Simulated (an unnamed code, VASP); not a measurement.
Ta: VASP beside the unnamed code

```
Ta
1.0
     2.90611    0.00000    0.00000
    -1.45305    2.51676    0.00000
     0.00000    0.00000    9.93532
Ta
4
Direct
  0.00000 0.00000 0.00000
  0.00000 0.00000 0.50000
  0.33333 0.66667 0.75000
  0.66667 0.33333 0.25000
```

Alike in both runs: functional PBEsol; k mesh 18 × 18 × 6; occupations gaussian, width 0.1 eV; no spin polarisation.

The unnamed code relaxed the structure, and its values are those at the end. VASP's run is a single point on that final structure, the one shown.

|  | VASP | unnamed code |
| --- | --- | --- |
| version | VASP 6.6.1 | unnamed code |
| potentials or method | VASP PAW PBE potentials, release 64 (Ta_pv) | scalar-relativistic, plane waves, PAW |
| plane-wave cutoff (eV) | 520 | 420 |
| valence electrons in the cell | 44 | 52 |

VASP gave:

| Item | Value |
| --- | --- |
| gap on the k mesh at the Fermi level (eV) | none |
| pressure (GPa) | 0.1 |

Which values does the unnamed code return?

gap on the k mesh at the Fermi level (eV): none; pressure (GPa): 0.0.

VASP's potentials were made for PBE, not for PBEsol. A gap of «none» marks a metal or a gap that the smearing closes. VASP's potentials hold 44 valence electrons a cell and the unnamed code's 52, so a difference there can come from the potentials and not from the codes.

Spin-orbit coupling is off throughout.
